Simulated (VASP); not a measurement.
# ZrS2 (P-3m1) in VASP: single point with PBE

Aim: the single point of ZrS2 with PBE.

All numbers are computed with VASP 6.6.1; they aren't measurements. Logs are shortened: lines on timing, memory, paths and dates and some standing lists are left out, and cuts for length are marked.

### Step 1. The cell of the first run

The structure is trigonal, space group P-3m1 (No. 164). Conventional cell: a = 3.686 Å, b = 3.686 Å, c = 6.757 Å, α = 90.00°, β = 90.00°, γ = 120.00°. Zr (site symmetry -3m) has 6 S at 2.57 Å within 3.4 Å. Within 3.4 Å of S (site symmetry 3m) lie 3 Zr at 2.57 Å.

### Step 2. Single point, PBE

File INCAR:

```
PREC = Accurate ; ENCUT = 500
EDIFF = 1E-6 ; ISMEAR = 0
SIGMA = 0.01 ; LREAL = F
LASPH = T ; NELM = 120
ALGO = Normal ; ISIF = 2
LWAVE = F ; LCHARG = F
GGA = PE ; NBANDS = 87
GGA_COMPAT = F
```

File KPOINTS:

```
Automatic mesh
0
Gamma
  3 3 3
```

File POSCAR:

```
ZrS2
1.0
    3.6855512296     -6.3835619834      0.0000000000
   -3.6855512295      0.0000000000      6.7573768998
   -5.5283268442     -3.1917809917     -6.7573768998
Zr S
6 12
Direct
    0.6666666667      0.6666666667      0.6666666667
    0.1666666667      0.6666666667      0.6666666667
    0.8333333333      0.3333333333      0.3333333333
    0.3333333333      0.3333333333      0.3333333333
    0.5000000000      0.0000000000      0.0000000000
    0.0000000000      0.0000000000      0.0000000000
    0.7420616820      0.9682467281      0.1825433026
    0.2420616820      0.9682467281      0.1825433026
    0.9087283487      0.6349133948      0.8492099693
    0.4087283487      0.6349133948      0.8492099693
    0.5753950154      0.3015800614      0.5158766359
    0.0753950154      0.3015800614      0.5158766359
    0.4246049846      0.6984199386      0.4841233641
    0.9246049846      0.6984199386      0.4841233641
    0.5912716513      0.3650866052      0.1507900307
    0.0912716513      0.3650866052      0.1507900307
    0.2579383180      0.0317532719      0.8174566974
    0.7579383180      0.0317532719      0.8174566974
```

Potentials or basis: VASP PAW PBE potentials, release 64 (Zr_sv, S).

Run with:

```bash
$ cat potpaw_PBE.64/Zr_sv/POTCAR potpaw_PBE.64/S/POTCAR > POTCAR
$ mpirun -np 1 vasp_std > vasp.out
```

OUTCAR:

```text
PREC = Accurate
   ENCUT = 500
   EDIFF = 1E-6
   ISMEAR = 0
   LREAL = F
   LASPH = T
   NELM = 120
   ISIF = 2
   GGA = PE

 ion  position               nearest neighbor table
   1  0.667  0.667  0.667-  14 2.57  18 2.57   9 2.57  10 2.57  13 2.57  11 2.57   6 3.69   5 3.69
                             2 3.69   2 3.69   3 3.69   4 3.69
   2  0.167  0.667  0.667-  13 2.57  17 2.57  10 2.57   9 2.57  14 2.57  12 2.57   5 3.69   6 3.69
                             1 3.69   1 3.69   4 3.69   3 3.69
   3  0.833  0.333  0.333-  11 2.57   7 2.57  15 2.57  16 2.57  12 2.57  14 2.57   5 3.69   6 3.69
                             4 3.69   4 3.69   1 3.69   2 3.69
   4  0.333  0.333  0.333-  12 2.57   8 2.57  16 2.57  15 2.57  11 2.57  13 2.57   6 3.69   5 3.69
                             3 3.69   3 3.69   2 3.69   1 3.69
   5  0.500  0.000  0.000-  10 2.57  15 2.57   7 2.57  17 2.57   8 2.57  18 2.57   2 3.69   3 3.69
                             1 3.69   4 3.69   6 3.69   6 3.69
   6  0.000  0.000  0.000-   9 2.57  16 2.57   8 2.57  18 2.57  17 2.57   7 2.57   1 3.69   4 3.69
                             3 3.69   2 3.69   5 3.69   5 3.69
   7  0.742  0.968  0.183-   3 2.57   5 2.57   6 2.57
   8  0.242  0.968  0.183-   4 2.57   6 2.57   5 2.57
   9  0.909  0.635  0.849-   6 2.57   1 2.57   2 2.57
  10  0.409  0.635  0.849-   5 2.57   2 2.57   1 2.57
  11  0.575  0.302  0.516-   3 2.57   4 2.57   1 2.57
  12  0.075  0.302  0.516-   4 2.57   3 2.57   2 2.57
  13  0.425  0.698  0.484-   2 2.57   1 2.57   4 2.57
  14  0.925  0.698  0.484-   1 2.57   2 2.57   3 2.57
  15  0.591  0.365  0.151-   5 2.57   3 2.57   4 2.57
  16  0.091  0.365  0.151-   6 2.57   4 2.57   3 2.57
  17  0.258  0.032  0.817-   2 2.57   5 2.57   6 2.57
  18  0.758  0.032  0.817-   1 2.57   6 2.57   5 2.57

  LATTYP: Found a triclinic cell.
 ALAT       =     7.3711024591
 B/A-ratio  =     2.3644048606
 C/A-ratio  =     1.0442271520
 COS(alpha) =     0.0140097184
 COS(beta)  =     0.2394115107
 COS(gamma) =     0.8458788227

  Lattice vectors:

 A1 = (  -3.6855512296,   6.3835619834,   0.0000000000)
 A2 = ( -12.8994293034,   9.5753429751,  -6.7573768998)
 A3 = (  -3.6855512295,   0.0000000000,   6.7573768998)

Analysis of symmetry for initial positions (statically):
=====================================================================
 Subroutine PRICEL returns following result:

  LATTYP: Found a hexagonal cell.
 ALAT       =     3.6855512302
 C/A-ratio  =     1.8334779461

  Lattice vectors:

 A1 = (   1.8427756151,   3.1917809923,   0.0000000000)
 A2 = (   1.8427756142,  -3.1917809927,   0.0000000000)
 A3 = (   0.0000000002,   0.0000000003,  -6.7573768998)

   6 primitive cells build up your supercell.

 Routine SETGRP: Setting up the symmetry group for a
 triclinic supercell.

 Subroutine GETGRP returns: Found  2 space group operations
 (whereof  2 operations were pure point group operations)
 out of a pool of  2 trial point group operations.

The static configuration has the point symmetry S_2 .

Analysis of symmetry for dynamics (positions and initial velocities):
=====================================================================
 Subroutine PRICEL returns following result:

  LATTYP: Found a hexagonal cell.
 ALAT       =     3.6855512302
 C/A-ratio  =     1.8334779461

  Lattice vectors:

 A1 = (   1.8427756151,   3.1917809923,   0.0000000000)
 A2 = (   1.8427756142,  -3.1917809927,   0.0000000000)
 A3 = (   0.0000000002,   0.0000000003,  -6.7573768998)

   6 primitive cells build up your supercell.

 Routine SETGRP: Setting up the symmetry group for a
 triclinic supercell.

 Subroutine GETGRP returns: Found  2 space group operations
 (whereof  2 operations were pure point group operations)
 out of a pool of  2 trial point group operations.

The dynamic configuration has the point symmetry S_2 .

 Subroutine INISYM returns: Found  2 space group operations
 (whereof  2 operations are pure point group operations),
 and found     6 'primitive' translations

----------------------------------------------------------------------------------------

[... 24 lines left out ...]

 KPOINTS: Automatic mesh

Automatic generation of k-mesh.
 Grid dimensions read from file:
 generate k-points for:    3    3    3

 Generating k-lattice:

  Cartesian coordinates                     Fractional coordinates (reciprocal lattice)
     0.015073880 -0.043514542  0.008221468     0.333333333  0.000000000  0.000000000
    -0.030147759 -0.017405817  0.032885871     0.000000000  0.333333333  0.000000000
    -0.030147759 -0.017405817 -0.016442935     0.000000000  0.000000000  0.333333333

  Length of vectors
     0.046779587  0.047888729  0.038499610

  Shift w.r.t. Gamma in fractional coordinates (k-lattice)
     0.000000000  0.000000000  0.000000000

 Subroutine IBZKPT returns following result:
 ===========================================

 Found     14 irreducible k-points:

 Following reciprocal coordinates:
            Coordinates               Weight
  0.000000  0.000000  0.000000      1.000000
  0.333333  0.000000  0.000000      2.000000
  0.000000  0.333333  0.000000      2.000000
  0.333333  0.333333 -0.000000      2.000000
 -0.333333  0.333333  0.000000      2.000000
  0.000000 -0.000000  0.333333      2.000000
  0.333333 -0.000000  0.333333      2.000000
 -0.333333  0.000000  0.333333      2.000000
  0.000000  0.333333  0.333333      2.000000
  0.333333  0.333333  0.333333      2.000000
 -0.333333  0.333333  0.333333      2.000000
  0.000000 -0.333333  0.333333      2.000000
  0.333333 -0.333333  0.333333      2.000000
 -0.333333 -0.333333  0.333333      2.000000
   k-points           NKPTS =     14   k-points in BZ     NKDIM =     14   number of bands    NBANDS=     87
   number of dos      NEDOS =    301   number of ions     NIONS =     18
   total plane-waves  NPLWV = 211680
   dimension x,y,z NGX =    54 NGY =   56 NGZ =   70
   dimension x,y,z NGXF=   108 NGYF=  112 NGZF=  140
   ions per type =               6  12
   NGX,Y,Z   is equivalent  to a cutoff of  12.18, 12.10, 12.52 a.u.
   NGXF,Y,Z  is equivalent  to a cutoff of  24.36, 24.19, 25.04 a.u.
 SYSTEM =  unknown system
   PREC   = accura    normal or accurate (medium, high low for compatibility)
   ISTART =      0    job   : 0-new  1-cont  2-samecut
   ICHARG =      2    charge: 1-file 2-atom 10-const
   ISPIN  =      1    spin polarized calculation?
   LNONCOLLINEAR =      F non collinear calculations
   LSORBIT =      F    spin-orbit coupling
   LASPH  =      T    aspherical Exc in radial PAW
   ENCUT  =  500.0 eV  36.75 Ry    6.06 a.u.  13.44 14.03 16.95*2*pi/ulx,y,z
   NELM   =    120;   NELMIN=  2; NELMDL= -5     # of ELM steps
   EDIFF  = 0.1E-05   stopping-criterion for ELM
   LREAL  =      F    real-space projection
   EDIFFG = 0.1E-04   stopping-criterion for IOM
   NSW    =      0    number of steps for IOM
   IBRION =     -1    ionic relax: 0-MD 1-quasi-New 2-CG
   NFREE  =      0    steps in history (QN), initial steepest desc. (CG)
   ISIF   =      2    stress and relaxation
   ISYM   =      2    0-nonsym 1-usesym 2-fastsym
   POTIM  = 0.5000    time-step for ionic-motion
   TEBEG  =    0.0;   TEEND  =   0.0 temperature during run
   PSTRESS=    0.0 pullay stress
   NELECT =     144.0000    total number of electrons
   NUPDOWN=      -1.0000    fix difference up-down
   EMIN   =  10.00;   EMAX   =-10.00  energy-range for DOS
   EFERMI =   0.00;   METHOD = LEGACY
   ISMEAR =     0;   SIGMA  =   0.01  broadening in eV -4-tet -1-fermi 0-gaus
   EFERMI_NEDOS =   21; number of points for ismear=-14 and -15
   IALGO  =     38    algorithm
   IMIX   =      4    mixing-type and parameters
     AMIX     =   0.40;   BMIX     =  1.00
     AMIX_MAG =   1.60;   BMIX_MAG =  1.00
  volume/ion in A,a.u.               =      26.50       178.81
  Fermi-wavevector in a.u.,A,eV,Ry     =   1.098266  2.075421 16.411173  1.206187
  Thomas-Fermi vector in A             =   2.234640
   LORBIT       =      0    0 simple, 1 ext, 2 COOP (PROOUT), +10 PAW based schemes
   GGA     = PE    functional components
   LHFCALC =     F    Hartree Fock is set to
   AEXX    =    0.0000 exact exchange contribution
   IVDW    =     0    specifies the selected vdW correction
   LEPSILON=     F    determine dielectric tensor
   LRPA    =     F    only Hartree local field effects (RPA)
 non-spin polarized calculation
 Gauss-broadening in eV      SIGMA  =   0.01
  energy-cutoff  :      500.00
  volume of cell :      476.94
 maximum number of plane-waves:     12130
 NGX is ok and might be reduce to    54
   NGX = 27   NGY = 29   NGZ = 33

 number of electron     144.0000008 magnetization

 Free energy of the ion-electron system (eV)
  ---------------------------------------------------
  ext. energy  EPLUGINS =         0.00000000
  ---------------------------------------------------
  free energy    TOTEN  =      -128.63719311 eV

  energy without entropy =     -128.63719311  energy(sigma->0) =     -128.63719311

 E-fermi :   3.0394     XC(G=0):  -8.6428

 val. band max:        2.9367196103   @ k =   0.0000   0.0000   0.0000
 cond. band min:       4.0684969872   @ k =   0.0000   0.0000   0.0000
 fundamental gap:      1.1317773769
 Fermi energy:         3.0393636337

 k-point     1 :       0.0000    0.0000    0.0000
  band No.  band energies     occupation
      1     -45.9639      2.00000
      2     -45.9507      2.00000
      3     -45.9507      2.00000
      4     -45.9463      2.00000
      5     -45.9463      2.00000
      6     -45.9463      2.00000
[... 1207 lines left out ...]
     83       5.9188      0.00000
     84       5.9921      0.00000
 [bands above 84 left out]

------------------------ aborting loop because EDIFF is reached ----------------------------------------

  FORCE on cell =-STRESS in cart. coord.  units (eV):
  Direction    XX          YY          ZZ          XY          YZ          ZX
  --------------------------------------------------------------------------------------
  -------------------------------------------------------------------------------------
  Total       -0.1448875      0.0608594     -0.0257409     -0.1484125      0.0052344      0.0042997
  in kB       -0.4867171      0.2044433     -0.0864708     -0.4985584      0.0175839      0.0144440
  external PRESSURE =      -0.1229149 kB  Pullay stress =       0.0000000 kB

 VOLUME and BASIS-vectors are now :
 -----------------------------------------------------------------------------
  energy-cutoff  :      500.00
  volume of cell :      476.94
      direct lattice vectors                 reciprocal lattice vectors
     3.685551230 -6.383561983  0.000000000     0.045221639 -0.130543627  0.024664403
    -3.685551230  0.000000000  6.757376900    -0.090443278 -0.052217451  0.098657612
    -5.528326844 -3.191780992 -6.757376900    -0.090443278 -0.052217451 -0.049328806

 POSITION                                       TOTAL-FORCE (eV/Angst)
 -----------------------------------------------------------------------------------
     -3.68555     -6.38356      0.00000        -0.000000      0.000000      0.000000
     -5.52833     -3.19178      0.00000        -0.000000      0.000000      0.000000
      0.00000     -6.38356      0.00000        -0.000000     -0.000000      0.000000
     -1.84278     -3.19178      0.00000        -0.000000      0.000000      0.000000
      1.84278     -3.19178      0.00000        -0.000000     -0.000000      0.000000
      0.00000      0.00000      0.00000        -0.000000      0.000000      0.000000
[... 10 lines left out ...]
     -3.68555     -4.25571     -5.30929         0.000336      0.000246      0.006210
     -1.84278     -7.44749     -5.30929         0.000336      0.000246      0.006210
 -----------------------------------------------------------------------------------
    total drift:                                0.000000      0.000000      0.000000

  FREE ENERGIE OF THE ION-ELECTRON SYSTEM (eV)
  ---------------------------------------------------
  free  energy   TOTEN  =      -128.6371931099 eV

  energy  without entropy=     -128.6371931099  energy(sigma->0) =     -128.63719311
```

Wall time 25 min (1 thread of Intel Xeon 8259CL, shared host); peak memory 0.68 GiB.

Results:

* Free energy: -128.6372 eV
* Pressure: 0.0 GPa
* Largest force: 0.006 eV/Å
* Band gap on the k mesh: 1.13 eV

Forces on the atoms (eV/Å):
```
Zr   0.000  0.000  0.000
Zr   0.000  0.000  0.000
Zr   0.000  0.000  0.000
Zr   0.000  0.000  0.000
Zr   0.000  0.000  0.000
Zr   0.000  0.000  0.000
S    0.000  0.000 -0.006
S    0.000  0.000 -0.006
S    0.000  0.000 -0.006
S    0.000  0.000 -0.006
S    0.000  0.000 -0.006
S    0.000  0.000 -0.006
S    0.000  0.000  0.006
S    0.000  0.000  0.006
S    0.000  0.000  0.006
S    0.000  0.000  0.006
S    0.000  0.000  0.006
S    0.000  0.000  0.006
```

Levels at points of the mesh, in eV from the valence-band top:
| k point | band 69 | band 70 | band 71 | band 72 | band 73 | band 74 | band 75 | band 76 |
| --- | --- | --- | --- | --- | --- | --- | --- | --- |
| (0.00, 0.00, 0.00) | -0.85 | -0.40 | 0.00 | 0.00 | 1.13 | 1.37 | 1.37 | 1.69 |

A k mesh can miss the band edges.
